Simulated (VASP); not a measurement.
# Cd2TeSe5 (Immm) in VASP: single point with PBE

Aim: the single point of Cd2TeSe5 with PBE.

Program: VASP 6.6.1. These are calculated values, not measurements. Logs are shortened: lines on timing, memory, paths and dates and some standing lists are left out, and cuts for length are marked.

## 1. The cell of the first run

The structure is orthorhombic, space group Immm (No. 71). Conventional cell: a = 3.897 Å, b = 7.491 Å, c = 13.214 Å, α = 90.00°, β = 90.00°, γ = 90.00°. Within 3.6 Å of Cd (site symmetry mm2) lie 7 Se at 2.71 to 3.01 Å. Within 4.1 Å of Te (site symmetry mmm) lie 10 Se at 3.11 to 3.75 Å and 2 Te at 3.90 Å. Within 3.6 Å of Se (site symmetry mmm) lie 2 Cd at 2.74 Å and 8 Se at 3.33 Å. Within 3.9 Å of Se (site symmetry m) lie 3 Cd at 2.71 to 3.01 Å and 2 Te at 3.11 Å and 8 Se at 3.33 to 3.90 Å.

The cell was generated, and may not be a known phase.

## 2. Single point, PBE

The input, INCAR:

```
SYSTEM = Cd2TeSe5
ALGO = Normal
EDIFF = 1E-6
ENCUT = 500
GGA = PE
GGA_COMPAT = .FALSE.
ISIF = 2
ISMEAR = 0
LASPH = .TRUE.
LCHARG = .TRUE.
LELF = .TRUE.
LREAL = .FALSE.
LVHAR = .TRUE.
LWAVE = .FALSE.
NBANDS = 40
NELM = 120
PREC = Accurate
SIGMA = 0.15
```

The input, KPOINTS:

```
k-points
0
G
  3 3 3
  0 0 0
```

The input, POSCAR:

```
Cd2TeSe5
1.0
   -1.9485201913      3.7453809573      6.6067849650
    1.9485201913     -3.7453809573      6.6067849650
    1.9485201913      3.7453809573     -6.6067849650
Cd Te Se
2 1 5
Direct
    0.7074645099      0.2074645099      0.5000000000
    0.2925354901      0.7925354901      0.5000000000
    0.0000000000      0.0000000000      0.0000000000
    0.5000000000      0.0000000000      0.5000000000
    0.9073728267      0.6316130911      0.2757597356
    0.6441466444      0.3683869089      0.2757597356
    0.3558533556      0.6316130911      0.7242402644
    0.0926271733      0.3683869089      0.7242402644
```

Potentials or basis: VASP PAW PBE potentials, release 64 (Cd, Te, Se).

Started as:

```console
> cat potpaw_PBE.64/Cd/POTCAR potpaw_PBE.64/Te/POTCAR potpaw_PBE.64/Se/POTCAR > POTCAR
> mpirun -np 1 vasp_std > vasp.out
```

OUTCAR:

```text
SYSTEM = Cd2TeSe5
   EDIFF = 1E-6
   ENCUT = 500
   GGA = PE
   ISIF = 2
   ISMEAR = 0
   LASPH = .TRUE.
   LREAL = .FALSE.
   NELM = 120
   PREC = Accurate

 ion  position               nearest neighbor table
   1  0.707  0.207  0.500-   6 2.71   8 2.71   4 2.74   7 3.01   7 3.01   5 3.01   5 3.01
   2  0.293  0.793  0.500-   7 2.71   5 2.71   4 2.74   6 3.01   6 3.01   8 3.01   8 3.01
   3  0.000  0.000  0.000-   8 3.11   5 3.11   5 3.11   8 3.11   7 3.11   6 3.11   7 3.11   6 3.11

   4  0.500  0.000  0.500-   1 2.74   2 2.74
   5  0.907  0.632  0.276-   2 2.71   1 3.01   1 3.01   3 3.11   3 3.11
   6  0.644  0.368  0.276-   1 2.71   2 3.01   2 3.01   3 3.11   3 3.11
   7  0.356  0.632  0.724-   2 2.71   1 3.01   1 3.01   3 3.11   3 3.11
   8  0.093  0.368  0.724-   1 2.71   2 3.01   2 3.01   3 3.11   3 3.11

  LATTYP: Found a body centered orthorhombic cell.
 ALAT       =     3.8970403826
 B/A-ratio  =     1.9221668700
 C/A-ratio  =     3.3906679512

  Lattice vectors:

 A1 = (  -1.9485201913,   3.7453809573,   6.6067849650)
 A2 = (   1.9485201913,  -3.7453809573,   6.6067849650)
 A3 = (   1.9485201913,   3.7453809573,  -6.6067849650)

Analysis of symmetry for initial positions (statically):
=====================================================================
 Subroutine PRICEL returns:
 Original cell was already a primitive cell.

 Routine SETGRP: Setting up the symmetry group for a
 body centered orthorhombic supercell.

 Subroutine GETGRP returns: Found  8 space group operations
 (whereof  8 operations were pure point group operations)
 out of a pool of  8 trial point group operations.

The static configuration has the point symmetry D_2h.

Analysis of symmetry for dynamics (positions and initial velocities):
=====================================================================
 Subroutine PRICEL returns:
 Original cell was already a primitive cell.

 Routine SETGRP: Setting up the symmetry group for a
 body centered orthorhombic supercell.

 Subroutine GETGRP returns: Found  8 space group operations
 (whereof  8 operations were pure point group operations)
 out of a pool of  8 trial point group operations.

The dynamic configuration has the point symmetry D_2h.

 Subroutine INISYM returns: Found  8 space group operations
 (whereof  8 operations are pure point group operations),
 and found     1 'primitive' translations

[... 95 lines left out ...]
   ISIF   =      2    stress and relaxation
   ISYM   =      2    0-nonsym 1-usesym 2-fastsym
   POTIM  = 0.5000    time-step for ionic-motion
   TEBEG  =    0.0;   TEEND  =   0.0 temperature during run
   PSTRESS=    0.0 pullay stress
   NELECT =      60.0000    total number of electrons
   NUPDOWN=      -1.0000    fix difference up-down
   EMIN   =  10.00;   EMAX   =-10.00  energy-range for DOS
   EFERMI =   0.00;   METHOD = LEGACY
   ISMEAR =     0;   SIGMA  =   0.15  broadening in eV -4-tet -1-fermi 0-gaus
   EFERMI_NEDOS =   21; number of points for ismear=-14 and -15
   IALGO  =     38    algorithm
   IMIX   =      4    mixing-type and parameters
     AMIX     =   0.40;   BMIX     =  1.00
     AMIX_MAG =   1.60;   BMIX_MAG =  1.00
  volume/ion in A,a.u.               =      24.11       162.69
  Fermi-wavevector in a.u.,A,eV,Ry     =   1.109281  2.096237 16.742027  1.230504
  Thomas-Fermi vector in A             =   2.245819
   LORBIT       =      0    0 simple, 1 ext, 2 COOP (PROOUT), +10 PAW based schemes
   GGA     = PE    functional components
   LHFCALC =     F    Hartree Fock is set to
   AEXX    =    0.0000 exact exchange contribution
   IVDW    =     0    specifies the selected vdW correction
   LEPSILON=     F    determine dielectric tensor
   LRPA    =     F    only Hartree local field effects (RPA)
 non-spin polarized calculation
 Gauss-broadening in eV      SIGMA  =   0.15
  energy-cutoff  :      500.00
  volume of cell :      192.86
 maximum number of plane-waves:      4913
 NGX is ok and might be reduce to    60

 number of electron      59.9999998 magnetization

 Free energy of the ion-electron system (eV)
  ---------------------------------------------------
  ext. energy  EPLUGINS =         0.00000000
  ---------------------------------------------------
  free energy    TOTEN  =       -20.81607517 eV

  energy without entropy =      -20.74544374  energy(sigma->0) =      -20.78075945

 E-fermi :   3.8549     XC(G=0):  -9.9758

 val. band max:        3.8352606880   @ k =   0.3333   0.3333  -0.0000
 cond. band min:       3.8706133616   @ k =  -0.3333   0.3333   0.3333
 fundamental gap:      0.0353526736
 Fermi energy:         3.8549448945

 k-point     1 :       0.0000    0.0000    0.0000
  band No.  band energies     occupation
      1     -10.4076      2.00000
      2      -8.8184      2.00000
      3      -8.6982      2.00000
      4      -8.6168      2.00000
      5      -8.4809      2.00000
      6      -6.9894      2.00000
[... 333 lines left out ...]
     39       9.3204      0.00000
     40       9.6282      0.00000

------------------------ aborting loop because EDIFF is reached ----------------------------------------

  FORCE on cell =-STRESS in cart. coord.  units (eV):
  Direction    XX          YY          ZZ          XY          YZ          ZX
  --------------------------------------------------------------------------------------
  -------------------------------------------------------------------------------------
  Total        0.0553278      0.1924497      0.4930306      0.0000000      0.0000000      0.0000000
  in kB        0.4596245      1.5987356      4.0957493      0.0000000      0.0000000      0.0000000
  external PRESSURE =       2.0513698 kB  Pullay stress =       0.0000000 kB

 VOLUME and BASIS-vectors are now :
 -----------------------------------------------------------------------------
  energy-cutoff  :      500.00
  volume of cell :      192.86
      direct lattice vectors                 reciprocal lattice vectors
    -1.948520191  3.745380957  6.606784965     0.000000000  0.133497769  0.075679775
     1.948520191 -3.745380957  6.606784965     0.256604988  0.000000000  0.075679775
     1.948520191  3.745380957 -6.606784965     0.256604988  0.133497769  0.000000000

 POSITION                                       TOTAL-FORCE (eV/Angst)
 -----------------------------------------------------------------------------------
     -0.00000      3.74538      2.74135         0.000000     -0.000000     -0.013876
      1.94852      0.00000      3.86544         0.000000      0.000000      0.013876
      0.00000      0.00000      0.00000         0.000000      0.000000      0.000000
      0.00000      3.74538      0.00000         0.000000      0.000000      0.000000
      0.00000      2.06565      8.34586         0.000000     -0.006885     -0.030711
      0.00000      2.06565      4.86771         0.000000     -0.006885      0.030711
      1.94852      1.67973      1.73908        -0.000000      0.006885     -0.030711
      1.94852      1.67973     -1.73908        -0.000000      0.006885      0.030711
 -----------------------------------------------------------------------------------
    total drift:                                0.000000      0.000000     -0.000000

  FREE ENERGIE OF THE ION-ELECTRON SYSTEM (eV)
  ---------------------------------------------------
  free  energy   TOTEN  =       -20.8160751679 eV

  energy  without entropy=      -20.7454437376  energy(sigma->0) =      -20.78075945
```

stdout:

```text
POSCAR found type information on POSCAR CdTeSe
 POSCAR found :  3 types and       8 ions
 scaLAPACK will be used
 LDA part: xc-table for (Slater+PW92), standard interpolation
 POSCAR, INCAR and KPOINTS ok, starting setup
 FFT: planning ... GRIDC
 FFT: planning ... GRID_SOFT
 FFT: planning ... GRID
 WAVECAR not read
 entering main loop
```

Wall time 2.1 min (1 thread of Intel Xeon 8481C, shared host); peak memory 0.47 GiB.

Results:

| Item | Value |
| --- | --- |
| Free energy | -20.8161 eV |
| Pressure | 0.2 GPa |
| Largest force | 0.031 eV/Å |
| Band gap on the k mesh | zero (bands 30 and 31 overlap by 0.18 eV) |

Forces in eV/Å, atoms in the order of the input:
```
Cd   0.000  0.000 -0.014
Cd   0.000  0.000  0.014
Te   0.000  0.000  0.000
Se   0.000  0.000  0.000
Se   0.000 -0.007 -0.031
Se   0.000 -0.007  0.031
Se   0.000  0.007 -0.031
Se   0.000  0.007  0.031
```

Stress tensor (GPa, compression positive):
```
0.05 0.00 0.00
0.00 0.16 0.00
0.00 0.00 0.41
```

Levels at points of the mesh, in eV from the Fermi level:
| k point | band 26 | band 27 | band 28 | band 29 | band 30 | band 31 | band 32 | band 33 | band 34 | band 35 |
| --- | --- | --- | --- | --- | --- | --- | --- | --- | --- | --- |
| (0.00, 0.00, 0.00) | -1.12 | -0.97 | -0.61 | -0.30 | -0.17 | 0.59 | 0.97 | 1.36 | 1.63 | 2.08 |

Caveat: the k points lie up to 0.56 Å⁻¹ apart; semilocal functionals underestimate gaps, and a narrow one can read as zero; spin-orbit coupling is left out, which moves the levels of the heavy elements.

The gap in the log of VASP goes by the Fermi energy; the results here count the filled bands.